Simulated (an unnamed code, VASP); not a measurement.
## HfTi4Si: VASP beside the unnamed code

```xyz
6
Lattice="0.0000 3.7505 3.7505 3.7505 0.0000 3.7505 3.7505 3.7505 0.0000" Properties=species:S:1:pos:R:3 pbc="T T T"
Hf    5.6257    5.6257    5.6257
Ti    2.8345    4.6664    4.6664
Ti    2.8345    2.8345    2.8345
Ti    4.6664    2.8345    4.6664
Ti    4.6664    4.6664    2.8345
Si    0.0000    0.0000    0.0000
```

Change from the starting cell: species swapped into the CeYFe4 type (F-43m, No. 216).

Alike in both runs: functional PBE; k mesh 10 × 10 × 10; occupations gaussian, width 0.1 eV; no spin polarisation.

The unnamed code relaxed the structure, and its values are those at the end. VASP's run is a single point on that final structure, the one shown.

```csv
,VASP,unnamed code
version,VASP 6.6.1,unnamed code
potentials or method,"VASP PAW PBE potentials, release 64 (Hf_pv, Ti_sv, Si)","scalar-relativistic, plane waves, PAW"
plane-wave cutoff (eV),520,420
valence electrons in the cell,62,78
```

|  | VASP | unnamed code | unnamed code less VASP |
| --- | --- | --- | --- |
| gap on the k mesh at the Fermi level (eV) | none | none | - |
| pressure (GPa) | -0.3 | 0.0 | +0.25 |
| rms of the force components (eV/Å) | 0.005 | 0.002 | -0.0030 |

A gap of «none» marks a metal or a gap that the smearing closes. VASP's potentials hold 62 valence electrons a cell and the unnamed code's 78, so a difference there can come from the potentials and not from the codes.

Neither program's run includes spin-orbit coupling.

Cost of the runs:

- unnamed code: 121 s of wall time on 1 thread of an AMD EPYC 7R43 (Zen 3), started by `dft run input.yaml --threads 1 --pin off --max-ram 2560MiB --backend cpu --events-out ev --progress --plain --runs-dir out`.

Each run was timed once on a host shared with other jobs, which can slow it. The unnamed code's time covers its whole relaxation, of 4 steps. The unnamed code was a development build.
